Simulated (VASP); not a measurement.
**CuI: elastic constants with PBEsol**

Crystal: CuI.

```
Cu I
1.0
     0.00000    2.83423    2.83423
     2.83423    0.00000    2.83423
     2.83423    2.83423    0.00000
Cu I
1 1
Direct
  0.75000 0.75000 0.75000
  0.00000 0.00000 0.00000
```

```json
{"Program": "VASP 6.6.1", "Task": "elastic constants", "Functional": "PBEsol", "Potentials or basis": "VASP PAW PBE potentials, release 64 (Cu, I)", "Cutoff": "600 eV", "k mesh": "6 × 6 × 6", "Occupations": "gaussian, width 0.01 eV", "Spin": "no spin polarisation", "Dipole correction": "no", "Ions in elastic constants": "relaxed", "Further INCAR settings": "ALGO = Normal; EDIFF = 1e-08; NBANDS = 16; IBRION = 6; POTIM = 0.015; NSW = 1; ISIF = 3"}
```

```yaml
Elastic_constants_C11_C12_C44: 105, 93, 19 GPa
Voigt_bulk_modulus: 97 GPa
Highest_phonon_frequency_at_Γ_LO-TO_splitting_left_out: 202 cm⁻¹
```

Phonon frequencies in cm⁻¹ (negative: imaginary):
```
              q point        frequencies
(0.000, 0.000, 0.000)  0 0 0 202 202 202
```

Elastic tensor in Voigt notation (GPa, in the Cartesian axes of the cell as first typed):
```
105  93  93   0   0   0
 93 105  93   0   0   0
 93  93 105   0   0   0
  0   0   0  19   0   0
  0   0   0   0  19   0
  0   0   0   0   0  19
```

Clamped-ion elastic tensor (GPa):
```
105  93  93   0   0   0
 93 105  93   0   0   0
 93  93 105   0   0   0
  0   0   0  77   0   0
  0   0   0   0  77   0
  0   0   0   0   0  77
```

It took 5.1 min on 1 thread of AMD EPYC 9R45 (Zen 5), on a shared host, peak memory 0.23 GiB.

Pressure term: the cell is under a pressure of 10.2 GPa, the mean of the first three numbers on the first "in kB" line of OUTCAR. VASP's IBRION = 6 tables leave the pressure out of the nine constants of the upper-left block (C11, C12, …, C33). This is a convention, and it matters only for a stressed cell: the moduli and the test of stability need the slopes of stress against strain, which include it. So 10.2 GPa was added to those nine, and the others, such as C44, are unchanged. That makes C11 105 GPa in place of 95, and the Voigt bulk modulus 97 GPa in place of 87.

Caveat: the cell is under stress, which shifts elastic constants; the PAW data sets were made with another functional, which shifts forces and pressure a little.
